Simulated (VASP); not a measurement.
# Bi (Im-3m) in VASP: further runs

Bi is run at these levels: PBEsol; tasks: single point, relaxation of cell and atoms.

Everything below comes from runs of VASP 6.6.1. Logs are shortened: lines on timing, memory, paths and dates and some standing lists are left out, and cuts for length are marked.

### Step 1. The cell of the first run

It takes space group Im-3m (No. 229, cubic). The conventional cell has a = 3.951 Å, b = 3.951 Å, c = 3.951 Å, α = 90.00°, β = 90.00°, γ = 90.00°. Bi (site symmetry m-3m) has 14 Bi at 3.42 to 3.95 Å within 4.5 Å.

This isn't the form of Bi at room conditions, which is rhombohedral.

### Step 2. Single point, PBEsol (30.85 Å³/atom)

Contents of INCAR:

```
  ALGO = Normal
  EDIFF = 1E-6
  ENCUT = 500
  GGA = PS
  GGA_COMPAT = False
  ISIF = 2
  ISMEAR = 0
  LASPH = True
  LCHARG = False
  LREAL = False
  LWAVE = False
  NBANDS = 14
  NELM = 120
  PREC = Accurate
  SIGMA = 0.1
```

Contents of KPOINTS:

```
k-points
0
Gamma
  16 16 16
```

Contents of POSCAR:

```
Bi
1.0
   -1.9757434649      1.9757434649      1.9757434649
    1.9757434649     -1.9757434649      1.9757434649
    1.9757434649      1.9757434649     -1.9757434649
Bi
1
Direct
    0.0000000000      0.0000000000      0.0000000000
```

Potentials or basis: VASP PAW PBE potentials, release 64 (Bi_d).

Run with:

```bash
$ cat potpaw_PBE.64/Bi_d/POTCAR > POTCAR
$ mpirun -np 1 vasp_std > vasp.out
```

OUTCAR:

```text
EDIFF = 1E-6
   ENCUT = 500
   GGA = PS
   ISIF = 2
   ISMEAR = 0
   LASPH = True
   LREAL = False
   NELM = 120
   PREC = Accurate

 ion  position               nearest neighbor table
   1  0.000  0.000  0.000-

  LATTYP: Found a body centered cubic cell.
 ALAT       =     3.9514869298

  Lattice vectors:

 A1 = (  -1.9757434649,   1.9757434649,   1.9757434649)
 A2 = (   1.9757434649,  -1.9757434649,   1.9757434649)
 A3 = (   1.9757434649,   1.9757434649,  -1.9757434649)

Analysis of symmetry for initial positions (statically):
=====================================================================
 Subroutine PRICEL returns:
 Original cell was already a primitive cell.

 Routine SETGRP: Setting up the symmetry group for a
 body centered cubic supercell.

 Subroutine GETGRP returns: Found 48 space group operations
 (whereof 48 operations were pure point group operations)
 out of a pool of 48 trial point group operations.

The static configuration has the point symmetry O_h .

Analysis of symmetry for dynamics (positions and initial velocities):
=====================================================================
 Subroutine PRICEL returns:
 Original cell was already a primitive cell.

 Routine SETGRP: Setting up the symmetry group for a
 body centered cubic supercell.

 Subroutine GETGRP returns: Found 48 space group operations
 (whereof 48 operations were pure point group operations)
 out of a pool of 48 trial point group operations.

The dynamic configuration has the point symmetry O_h .

 Subroutine INISYM returns: Found 48 space group operations
 (whereof 48 operations are pure point group operations),
 and found     1 'primitive' translations

----------------------------------------------------------------------------------------

                                     Primitive cell

  volume of cell :      30.8498

  direct lattice vectors                    reciprocal lattice vectors
    -1.975743465  1.975743465  1.975743465     0.000000000  0.253069292  0.253069292
     1.975743465 -1.975743465  1.975743465     0.253069292  0.000000000  0.253069292
     1.975743465  1.975743465 -1.975743465     0.253069292  0.253069292  0.000000000

  length of vectors
     3.422088064  3.422088064  3.422088064     0.357894025  0.357894025  0.357894025

  position of ions in fractional coordinates (direct lattice)
     0.000000000  0.000000000  0.000000000

[... 76 lines left out ...]
   LREAL  =      F    real-space projection
   EDIFFG = 0.1E-04   stopping-criterion for IOM
   NSW    =      0    number of steps for IOM
   IBRION =     -1    ionic relax: 0-MD 1-quasi-New 2-CG
   NFREE  =      0    steps in history (QN), initial steepest desc. (CG)
   ISIF   =      2    stress and relaxation
   ISYM   =      2    0-nonsym 1-usesym 2-fastsym
   POTIM  = 0.5000    time-step for ionic-motion
   TEBEG  =    0.0;   TEEND  =   0.0 temperature during run
   PSTRESS=    0.0 pullay stress
   NELECT =      15.0000    total number of electrons
   NUPDOWN=      -1.0000    fix difference up-down
   EMIN   =  10.00;   EMAX   =-10.00  energy-range for DOS
   EFERMI =   0.00;   METHOD = LEGACY
   ISMEAR =     0;   SIGMA  =   0.10  broadening in eV -4-tet -1-fermi 0-gaus
   EFERMI_NEDOS =   21; number of points for ismear=-14 and -15
   IALGO  =     38    algorithm
   IMIX   =      4    mixing-type and parameters
     AMIX     =   0.40;   BMIX     =  1.00
     AMIX_MAG =   1.60;   BMIX_MAG =  1.00
  volume/ion in A,a.u.               =      30.85       208.18
  Fermi-wavevector in a.u.,A,eV,Ry     =   1.287324  2.432691 22.547634  1.657204
  Thomas-Fermi vector in A             =   2.419346
   LORBIT       =      0    0 simple, 1 ext, 2 COOP (PROOUT), +10 PAW based schemes
   GGA     = PS    functional components
   LHFCALC =     F    Hartree Fock is set to
   AEXX    =    0.0000 exact exchange contribution
   IVDW    =     0    specifies the selected vdW correction
   LEPSILON=     F    determine dielectric tensor
   LRPA    =     F    only Hartree local field effects (RPA)
 non-spin polarized calculation
 Gauss-broadening in eV      SIGMA  =   0.10
  energy-cutoff  :      500.00
  volume of cell :       30.85
 maximum number of plane-waves:       798
 NGX is ok and might be reduce to    28

 number of electron      14.9999993 magnetization

 Free energy of the ion-electron system (eV)
  ---------------------------------------------------
  ext. energy  EPLUGINS =         0.00000000
  ---------------------------------------------------
  free energy    TOTEN  =        -4.21522646 eV

  energy without entropy =       -4.21097770  energy(sigma->0) =       -4.21310208

 E-fermi :   7.8317     XC(G=0): -10.4810

 val. band max:        7.8137964367   @ k =   0.2500   0.2500   0.1250
 cond. band min:       7.8513433187   @ k =  -0.1875   0.2500   0.0625
 fundamental gap:      0.0375468820
 Fermi energy:         7.8316770357

 k-point     1 :       0.0000    0.0000    0.0000
  band No.  band energies     occupation
      1     -15.1034      2.00000
      2     -15.1034      2.00000
      3     -15.1034      2.00000
      4     -14.9698      2.00000
      5     -14.9698      2.00000
      6      -5.7386      2.00000
      7      13.0330      0.00000
      8      13.0330      0.00000
      9      13.0330      0.00000
     10      17.0657      0.00000
     11      18.3325      0.00000
     12      18.3325      0.00000
     13      18.3325      0.00000
     14      19.6023      0.00000
[... 377 lines left out ...]
      1     -15.1163      2.00000
      2     -15.0614      2.00000
      3     -14.9906      2.00000
      4     -14.9835      2.00000
      5     -14.9334      2.00000
      6      -3.3406      2.00000
      7       4.8412      2.00000
      8       7.7293      1.85250
      9      10.7804      0.00000
     10      15.8035      0.00000
     11      17.2579      0.00000
     12      19.5420      0.00000
     13      21.6812      0.00000
     14      22.0563      0.00000

 [... further k-points ...]
[... 5 lines left out ...]
  --------------------------------------------------------------------------------------
  -------------------------------------------------------------------------------------
  Total       -0.3191896     -0.3191896     -0.3191896      0.0000000     -0.0000000      0.0000000
  in kB      -16.5770650    -16.5770650    -16.5770650      0.0000000     -0.0000000      0.0000000
  external PRESSURE =     -16.5770650 kB  Pullay stress =       0.0000000 kB

 VOLUME and BASIS-vectors are now :
 -----------------------------------------------------------------------------
  energy-cutoff  :      500.00
  volume of cell :       30.85
      direct lattice vectors                 reciprocal lattice vectors
    -1.975743465  1.975743465  1.975743465     0.000000000  0.253069292  0.253069292
     1.975743465 -1.975743465  1.975743465     0.253069292  0.000000000  0.253069292
     1.975743465  1.975743465 -1.975743465     0.253069292  0.253069292  0.000000000

 POSITION                                       TOTAL-FORCE (eV/Angst)
 -----------------------------------------------------------------------------------
      0.00000      0.00000      0.00000         0.000000      0.000000     -0.000000
 -----------------------------------------------------------------------------------
    total drift:                                0.000000     -0.000000     -0.000000

  FREE ENERGIE OF THE ION-ELECTRON SYSTEM (eV)
  ---------------------------------------------------
  free  energy   TOTEN  =        -4.2152264607 eV

  energy  without entropy=       -4.2109776999  energy(sigma->0) =       -4.21310208
```

It took 62 s on 1 thread of Intel Xeon 8481C, shared host; peak memory 0.19 GiB.

Results:

| Property | Result |
| --- | --- |
| Free energy | -4.2152 eV |
| Pressure | -1.7 GPa |
| Band gap on the k mesh | zero (an odd number of electrons rules out a gap without spin polarisation) |

Levels at points of the mesh, in eV from the Fermi level:
```
           k point  band 3  band 4  band 5  band 6  band 7  band 8  band 9  band 10  band 11  band 12
(0.00, 0.00, 0.00)  -22.94  -22.80  -22.80  -13.57    5.20    5.20    5.20     9.23    10.50    10.50
(0.50, 0.00, 0.00)  -22.81  -22.81  -22.72  -10.47   -5.11    1.61    3.49     6.01     7.61    12.46
(0.50, 0.50, 0.50)  -22.74  -22.74  -22.74   -8.33   -1.80   -1.80   -1.80     3.53     3.53    15.43
```

Caveat: the PAW data sets were made with another functional, which shifts forces and pressure a little; spin-orbit coupling is left out, which moves the levels of the heavy elements.

### Step 3. Relaxation of cell and atoms, PBEsol

This run uses another cell than the first one, of 31.12 Å³/atom.

Contents of INCAR:

```
SYSTEM = Bi
PREC = Accurate ; ENCUT = 500
EDIFF = 1E-7 ; ISMEAR = 0
SIGMA = 0.1 ; LREAL = .False.
LASPH = .True. ; NELM = 120
ALGO = Normal ; ISIF = 3
LWAVE = .False. ; LCHARG = .False.
GGA = PS ; IBRION = 2
NSW = 100 ; EDIFFG = -0.002
GGA_COMPAT = .False. ; NELMIN = 4
```

Contents of KPOINTS:

```
Automatic mesh
0
Gamma
  16 16 16
  0 0 0
```

Contents of POSCAR:

```
Bi
1.0
   -1.9814305318      1.9814305318      1.9814305318
    1.9814305318     -1.9814305318      1.9814305318
    1.9814305318      1.9814305318     -1.9814305318
Bi
1
Direct
    0.0000000000      0.0000000000      0.0000000000
```

Potentials or basis: VASP PAW PBE potentials, release 64 (Bi_d).

Run with:

```bash
$ cat potpaw_PBE.64/Bi_d/POTCAR > POTCAR
$ mpirun -np 1 vasp_std > vasp.out
```

OUTCAR:

```text
SYSTEM = Bi
   PREC = Accurate
   ENCUT = 500
   EDIFF = 1E-7
   ISMEAR = 0
   LREAL = .False.
   LASPH = .True.
   NELM = 120
   ISIF = 3
   GGA = PS
   IBRION = 2
   NSW = 100
   EDIFFG = -0.002
   NELMIN = 4

 ion  position               nearest neighbor table
   1  0.000  0.000  0.000-

  LATTYP: Found a body centered cubic cell.
 ALAT       =     3.9628610636

  Lattice vectors:

 A1 = (  -1.9814305318,   1.9814305318,   1.9814305318)
 A2 = (   1.9814305318,  -1.9814305318,   1.9814305318)
 A3 = (   1.9814305318,   1.9814305318,  -1.9814305318)

Analysis of symmetry for initial positions (statically):
=====================================================================
 Subroutine PRICEL returns:
 Original cell was already a primitive cell.

 Routine SETGRP: Setting up the symmetry group for a
 body centered cubic supercell.

 Subroutine GETGRP returns: Found 48 space group operations
 (whereof 48 operations were pure point group operations)
 out of a pool of 48 trial point group operations.

The static configuration has the point symmetry O_h .

Analysis of symmetry for dynamics (positions and initial velocities):
=====================================================================
 Subroutine PRICEL returns:
 Original cell was already a primitive cell.

 Routine SETGRP: Setting up the symmetry group for a
 body centered cubic supercell.

 Subroutine GETGRP returns: Found 48 space group operations
 (whereof 48 operations were pure point group operations)
 out of a pool of 48 trial point group operations.

The dynamic configuration has the point symmetry O_h .

 Subroutine INISYM returns: Found 48 space group operations
 (whereof 48 operations are pure point group operations),
 and found     1 'primitive' translations

[... 137 lines left out ...]
  ---------------------------------------------------
  ext. energy  EPLUGINS =         0.00000000
  ---------------------------------------------------
  free energy    TOTEN  =        -4.21223620 eV

  energy without entropy =       -4.20781203  energy(sigma->0) =       -4.21002412

------------------------ aborting loop because EDIFF is reached ----------------------------------------

  FORCE on cell =-STRESS in cart. coord.  units (eV):
  Direction    XX          YY          ZZ          XY          YZ          ZX
  --------------------------------------------------------------------------------------
  -------------------------------------------------------------------------------------
  Total       -0.4042112     -0.4042112     -0.4042112      0.0000000     -0.0000000      0.0000000
  in kB      -20.8124101    -20.8124101    -20.8124101      0.0000000     -0.0000000      0.0000000
  external PRESSURE =     -20.8124101 kB  Pullay stress =       0.0000000 kB
[... 86 lines left out ...]
  FREE ENERGIE OF THE ION-ELECTRON SYSTEM (eV)
  ---------------------------------------------------
  free  energy   TOTEN  =        -4.2203446600 eV

  energy  without entropy=       -4.2168354120  energy(sigma->0) =       -4.21859004

[... ionic steps 4 to 12 ...]

--------------------------------------- Ionic step       13  -------------------------------------------

 number of electron      15.0000000 magnetization

------------------------ aborting loop because EDIFF is reached ----------------------------------------
[... 65 lines left out ...]
--------------------------------------- Ionic step       15  -------------------------------------------

 number of electron      15.0000001 magnetization

 Free energy of the ion-electron system (eV)
  ---------------------------------------------------
  ext. energy  EPLUGINS =         0.00000000
  ---------------------------------------------------
  free energy    TOTEN  =        -4.22034469 eV

  energy without entropy =       -4.21683866  energy(sigma->0) =       -4.21859168

 E-fermi :   8.2281     XC(G=0): -10.6290

 val. band max:        8.1981413795   @ k =  -0.4375   0.5000   0.1250
 cond. band min:       8.2430099105   @ k =   0.3125   0.1250   0.0625
 fundamental gap:      0.0448685310
 Fermi energy:         8.2280939884

 k-point     1 :       0.0000    0.0000    0.0000
  band No.  band energies     occupation
      1     -14.7385      2.00000
      2     -14.7385      2.00000
      3     -14.7385      2.00000
      4     -14.5907      2.00000
      5     -14.5907      2.00000
      6      -5.5676      2.00000
      7      13.6515      0.00000
      8      13.6515      0.00000
      9      13.6515      0.00000
     10      17.8664      0.00000
     11      18.7303      0.00000
[... 309 lines left out ...]
 k-point    24 :       0.2500    0.1875    0.0000
  band No.  band energies     occupation
      1     -14.7536      2.00000
      2     -14.6932      2.00000
      3     -14.6137      2.00000
      4     -14.6057      2.00000
      5     -14.5509      2.00000
      6      -3.0521      2.00000
      7       5.1687      2.00000
      8       8.0970      1.93627
      9      11.2548      0.00000
     10      16.3471      0.00000
     11      17.7729      0.00000

 [... further k-points ...]
[... 5 lines left out ...]
  --------------------------------------------------------------------------------------
  -------------------------------------------------------------------------------------
  Total        0.0015332      0.0015332      0.0015332      0.0000000     -0.0000000      0.0000000
  in kB        0.0821123      0.0821123      0.0821123      0.0000000     -0.0000000      0.0000000
  external PRESSURE =       0.0821123 kB  Pullay stress =       0.0000000 kB
[... 16 lines left out ...]
  FREE ENERGIE OF THE ION-ELECTRON SYSTEM (eV)
  ---------------------------------------------------
  free  energy   TOTEN  =        -4.2203446939 eV

  energy  without entropy=       -4.2168386620  energy(sigma->0) =       -4.21859168

 reached required accuracy - stopping structural energy minimisation
```

CONTCAR:

```text
Bi
   1.00000000000000
    -1.9556079638188331    1.9556079638188328    1.9556079638188331
     1.9556079638188326   -1.9556079638188328    1.9556079638188326
     1.9556079638188331    1.9556079638188328   -1.9556079638188326
  Bi
     1
Direct
     0.0000000000000000    0.0000000000000000    0.0000000000000000

  0.00000000E+00  0.00000000E+00  0.00000000E+00
```

Wall time 4.5 min (1 thread of Intel Xeon 8481C, shared host); peak memory 0.2 GiB.

What came out:

| Quantity | Value |
| --- | --- |
| Free energy | -4.2203 eV |
| Relaxed volume | 29.92 Å³/atom |
| Relaxed cell | a = 3.387 Å, b = 3.387 Å, c = 3.387 Å, α = 109.47°, β = 109.47°, γ = 109.47° |
| Space group after relaxing (to 0.1 Å) | Im-3m (No. 229) |
| Energy gained by relaxing | 8.1 meV/atom |
| Ionic steps | 15 |
| Pressure after relaxing | 0.0 GPa |
| Band gap on the k mesh | zero (an odd number of electrons rules out a gap without spin polarisation) |

The path:
| step | energy change (eV) | largest force (eV/Å) | pressure (GPa) | volume (Å³) |
| --- | --- | --- | --- | --- |
| 1 | 0.0000 | 0.0000 | -2.08 | 31.12 |
| 2 | -0.0059 | 0.0000 | 1.24 | 29.33 |
| 3 | -0.0081 | 0.0000 | 0.01 | 29.92 |
| 4 | -0.0081 | 0.0000 | -0.05 | 29.94 |
| 5 | -0.0081 | 0.0000 | -0.05 | 29.94 |
| 6 | -0.0081 | 0.0000 | -0.05 | 29.94 |
| 7 | -0.0081 | 0.0000 | -0.04 | 29.94 |
| 8 | -0.0081 | 0.0000 | -0.04 | 29.94 |
| 9 | -0.0081 | 0.0000 | -0.04 | 29.94 |
| 10 | -0.0081 | 0.0000 | -0.04 | 29.94 |
| 11 | -0.0081 | 0.0000 | -0.04 | 29.94 |
| 12 | -0.0081 | 0.0000 | -0.04 | 29.94 |
| 13 | -0.0081 | 0.0000 | -0.04 | 29.93 |
| 14 | -0.0081 | 0.0000 | -0.04 | 29.93 |
| 15 | -0.0081 | 0.0000 | 0.01 | 29.92 |

Final structure:
```yaml
crystal:
  lattice:
    - [-1.95561, 1.95561, 1.95561]
    - [1.95561, -1.95561, 1.95561]
    - [1.95561, 1.95561, -1.95561]
  atoms:
    - { symbol: Bi, position: [0.00000, 0.00000, 0.00000] }
```

Levels at points of the mesh, in eV from the Fermi level:
```csv
k point,band 4,band 5,band 6,band 7,band 8,band 9,band 10,band 11
"(0.00, 0.00, 0.00)",-22.82,-22.82,-13.80,5.42,5.42,5.42,9.64,10.50
"(0.50, 0.00, 0.00)",-22.83,-22.72,-10.52,-5.30,1.67,3.58,6.12,7.69
"(0.50, 0.50, 0.50)",-22.75,-22.75,-8.23,-1.88,-1.88,-1.88,3.50,3.50
```

Caveat: the PAW data sets were made with another functional, which shifts forces and pressure a little; spin-orbit coupling is left out, which moves the levels of the heavy elements.

### Step 4. Single point, PBEsol (28.15 Å³/atom)

This run uses another cell than the first one, of 28.15 Å³/atom.

Contents of INCAR:

```
PREC = Accurate
ENCUT = 500
EDIFF = 1E-6
ISMEAR = 0
SIGMA = 0.1
LREAL = F
LASPH = T
NELM = 120
ALGO = Normal
ISIF = 2
LWAVE = F
LCHARG = F
GGA = PS
NBANDS = 14
GGA_COMPAT = F
```

Contents of KPOINTS:

```
regular mesh
0
Gamma
  16 16 16
```

Contents of POSCAR:

```
Bi
1.0
   -1.9164350144      1.9164350144      1.9164350144
    1.9164350144     -1.9164350144      1.9164350144
    1.9164350144      1.9164350144     -1.9164350144
Bi
1
Direct
    0.0000000000      0.0000000000      0.0000000000
```

Run with:

```bash
$ cat potpaw_PBE.64/Bi_d/POTCAR > POTCAR
$ mpirun -np 1 vasp_std > vasp.out
```

Wall time 16 s (1 thread of Intel Xeon 8481C, shared host); peak memory 0.17 GiB.

Results (log left out):

```yaml
Free_energy: -4.1968 eV
Pressure: 4.3 GPa
Band_gap_on_the_k_mesh: zero (an odd number of electrons rules out a gap without spin polarisation)
```

Levels at points of the mesh, in eV from the Fermi level:
```csv
k point,band 5,band 6,band 7,band 8,band 9,band 10
"(0.00, 0.00, 0.00)",-22.85,-14.26,5.90,5.90,5.90,10.50
"(0.50, 0.00, 0.00)",-22.73,-10.61,-5.68,1.79,3.74,6.36
"(0.50, 0.50, 0.50)",-22.76,-8.02,-2.02,-2.02,-2.02,3.45
```

Caveat: the cell stands under pressure; the PAW data sets were made with another functional, which shifts forces and pressure a little; spin-orbit coupling is left out, which moves the levels of the heavy elements.

### Step 5. Overview

| task | cell | gap on the mesh (eV) | pressure (GPa) |
| --- | --- | --- | --- |
| single point | a = 3.422 Å, angles 109.5°, 1 atom | none | -1.7 |
| relaxation of cell and atoms | relaxed from a = 3.432 Å, angles 109.5°, 1 atom | none | 0.0 |
| single point | a = 3.319 Å, angles 109.5°, 1 atom | none | 4.3 |

Alike in all rows: level PBEsol; potentials or basis VASP PAW PBE potentials, release 64 (Bi_d); no spin polarisation; k mesh 16 × 16 × 16; cutoff (eV) 500; smearing gaussian 0.1 eV.

Caveats: the PAW data sets were made with another functional, which shifts forces and pressure a little; spin-orbit coupling is left out, which moves the levels of the heavy elements; the cell stands under pressure (at least some runs).

Total energies depend on the potentials used, so only differences within one code and one set of settings carry meaning.

The gap in the log of VASP goes by the Fermi energy; the results here count the filled bands.